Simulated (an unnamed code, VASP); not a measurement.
# Ta2C in VASP and in the unnamed code

```
CELL_PARAMETERS angstrom
3.04797 0.00000 0.00000
-1.52399 2.63962 0.00000
0.00000 0.00000 4.84113
ATOMIC_POSITIONS crystal
Ta 0.33333 0.66667 0.25640
Ta 0.66667 0.33333 0.74360
C 0.00000 0.00000 0.00000
```

Alike in both runs: functional r2SCAN; k mesh 12 × 12 × 7; occupations fermi-dirac, width 0.1 eV; no spin polarisation.

The unnamed code relaxed the structure, and its values are those at the end. VASP's run is a single point on that final structure, the one shown.

```csv
,VASP,unnamed code
version,VASP 6.6.1,unnamed code
potentials or method,"VASP PAW PBE potentials, release 64 (Ta_sv_GW, C)",PAW plane waves
plane-wave cutoff (eV),770,500
valence electrons in the cell,30,30
```

The unnamed code gave:

| Quantity | Value |
| --- | --- |
| pressure (GPa) | 19.2 |
| rms of the force components (eV/Å) | 0.003 |

**Question.** Which values does VASP return?

**Answer.** Pressure (GPa): 18.8; rms of the force components (eV/Å): 0.011.

VASP's potentials were made for PBE, not for r2SCAN. The functional is the same, so the differences come from potentials, cutoffs and numerics. The unnamed code's warnings: stress scf threshold loose.

Spin-orbit coupling is off throughout.

Run times:

- unnamed code: 12 s of wall time on 2 threads of an AMD EPYC 9R14 (Zen 4), started by `dft run input.yaml --threads 2 --pin off --max-ram 5632MiB --backend cpu --events-out ev --progress --plain --runs-dir out`.

Each run was timed once on a host shared with other jobs, which can slow it. The unnamed code's time covers its whole relaxation, of 3 steps. The unnamed code was a development build.
